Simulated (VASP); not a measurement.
Set up this calculation in VASP 6.6.1, as the native input.

| Quantity | Value |
| --- | --- |
| Task | relaxation of cell and atoms |
| Functional | PBE |
| Potentials or basis | VASP PAW PBE potentials, release 64 (Sc_sv, As, S) |
| Cutoff | 500 eV |
| k mesh | 6 × 6 × 4 |
| Occupations | gaussian, width 0.1 eV |
| Spin | no spin polarisation |
| Dipole correction | no |
| Further INCAR settings | ALGO = Normal; EDIFF = 1e-07; IBRION = 2; EDIFFG = -0.04; NSW = 90; ISIF = 3 |

The structure of ScAsS lies in POSCAR:

```
ScAsS
1.0
    4.3034296100      0.0000000000      0.0000000000
   -2.1517148100      3.7268793700      0.0000000000
    0.0000000000      0.0000000000      4.3077906600
Sc As S
1 1 1
Direct
    0.6666666700      0.3333333300      0.0000000000
    0.0000000000      0.0000000000      0.5000000000
    0.3333333300      0.6666666700      0.5000000000
```

The cell was generated, and may not be a known phase.

These files were run (other wordings do the same):

INCAR

```
SYSTEM = ScAsS
PREC = Accurate
ENCUT = 500
EDIFF = 1E-7
ISMEAR = 0
SIGMA = 0.1
LREAL = .FALSE.
LASPH = .TRUE.
NELM = 120
ALGO = Normal
ISIF = 3
LWAVE = .FALSE.
LCHARG = .FALSE.
GGA = PE
IBRION = 2
NSW = 90
EDIFFG = -0.04
GGA_COMPAT = .FALSE.
NELMIN = 4
```

KPOINTS

```
Automatic mesh
0
G
  6 6 4
  0 0 0
```

Potentials or basis: VASP PAW PBE potentials, release 64 (Sc_sv, As, S).

Launch:

```bash
$ cat potpaw_PBE.64/Sc_sv/POTCAR potpaw_PBE.64/As/POTCAR potpaw_PBE.64/S/POTCAR > POTCAR
$ mpirun -np 1 vasp_std > vasp.out
```

Results of the run:

```json
{
  "Relaxed volume": "18.84 Å³/atom",
  "Relaxed cell": "a = 4.487 Å, b = 4.487 Å, c = 3.241 Å, α = 90.00°, β = 90.00°, γ = 120.00°",
  "Space group after relaxing (to 0.1 Å)": "P-6m2 (No. 187)",
  "Energy gained by relaxing": "419.4 meV/atom",
  "Ionic steps": "10",
  "Pressure after relaxing": "-0.1 GPa",
  "Band gap on the k mesh": "zero (bands 11 and 12 overlap by 2.38 eV)"
}
```

Caveat: the k points lie up to 0.48 Å⁻¹ apart in the final cell, too coarse for converged energies and pressures of a metal; the volume moved by over 15 % at a fixed basis, so the end points are rough.

Wall time 2.3 min on 1 thread of Intel Xeon 8481C (shared host), peak memory 0.2 GiB.
